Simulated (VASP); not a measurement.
Set up this calculation in VASP 6.6.1, as the native input.

* Task: single point
* Functional: PBE
* Potentials or basis: VASP PAW PBE potentials, release 64 (Mo_sv, As)
* Cutoff: 520 eV
* k mesh: 6 × 6 × 4
* Occupations: gaussian, width 0.1 eV
* Spin: no spin polarisation
* Dipole correction: no
* Further INCAR settings: ALGO = Fast; EDIFF = 1e-07; NBANDS = 57

The structure of Mo3As lies in POSCAR:

```
Mo3As
1.0
    5.4541730862      0.0000000000      0.0000000000
   -2.7270865431      4.7234524493      0.0000000000
    0.0000000000      0.0000000000      4.7755102481
Mo As
6 2
Direct
    0.8329397617      0.6658795234      0.2500000000
    0.1670602383      0.8329397617      0.7500000000
    0.6658795234      0.8329397617      0.7500000000
    0.3341204766      0.1670602383      0.2500000000
    0.8329397617      0.1670602383      0.2500000000
    0.1670602383      0.3341204766      0.7500000000
    0.3333333333      0.6666666667      0.2500000000
    0.6666666667      0.3333333333      0.7500000000
```

The cell was generated, and may not be a known phase.

The input as run:

INCAR

```
SYSTEM = Mo3As
  PREC = Accurate
  ENCUT = 520
  EDIFF = 1E-7
  ISMEAR = 0
  SIGMA = 0.1
  LREAL = .False.
  LASPH = .True.
  NELM = 60
  ALGO = Fast
  ISIF = 2
  LWAVE = .False.
  LCHARG = .True.
  GGA = PE
  LELF = .True.
  LVHAR = .True.
  NBANDS = 57
```

KPOINTS

```
Automatic mesh
0
Gamma
  6 6 4
  0 0 0
```

Potentials or basis: VASP PAW PBE potentials, release 64 (Mo_sv, As).

The run is started by

```bash
$ cat potpaw_PBE.64/Mo_sv/POTCAR potpaw_PBE.64/As/POTCAR > POTCAR
$ mpirun -np 1 vasp_std > vasp.out
```

It gave:

- Pressure: 0.5 GPa
- Largest force: 0.010 eV/Å
- Band gap on the k mesh: zero (bands 47 and 48 overlap by 1.02 eV)

Run time: 2.8 min on 1 thread of Intel(R) Xeon(R) Platinum 8488C (Sapphire Rapids), on a shared host, peak memory 0.3 GiB.
